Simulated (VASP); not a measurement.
Mg3BeS, 5 atoms in the cell. The structure is cubic, space group Pm-3m (No. 221). The conventional cell has a = 4.702 Å, b = 4.702 Å, c = 4.702 Å, α = 90.00°, β = 90.00°, γ = 90.00°. Mg (site symmetry 4/mmm) has 2 Be at 2.35 Å within 3.1 Å. Be (site symmetry m-3m) has 6 Mg at 2.35 Å within 3.1 Å. S (site symmetry m-3m) has 12 Mg at 3.32 Å and 8 Be at 4.07 Å within 4.4 Å. The cell was generated, and may not be a known phase.

| Item | Value |
| --- | --- |
| Program | VASP 6.6.1 |
| Task | single point |
| Functional | PBE |
| Potentials or basis | VASP PAW PBE potentials, release 64 (Mg, Be, S) |
| Cutoff | 600 eV |
| k mesh | 4 × 4 × 4 |
| Occupations | gaussian, width 0.1 eV |
| Spin | no spin polarisation |
| Dipole correction | no |
| Further INCAR settings | ALGO = Normal; EDIFF = 1e-06; NBANDS = 15 |

Potentials or basis: VASP PAW PBE potentials, release 64 (Mg, Be, S).

Launch:

```sh
$ cat potpaw_PBE.64/Mg/POTCAR potpaw_PBE.64/Be/POTCAR potpaw_PBE.64/S/POTCAR > POTCAR
$ mpirun -np 1 vasp_std > vasp.out
```

Hardware: 1 thread of Intel Xeon 8481C, with other jobs on the host.

Estimate the wall time of this run.

Run time: 39 s on 1 thread of Intel Xeon 8481C (shared host), peak memory 0.25 GiB. Counts: scf iterations 15, k points 10.
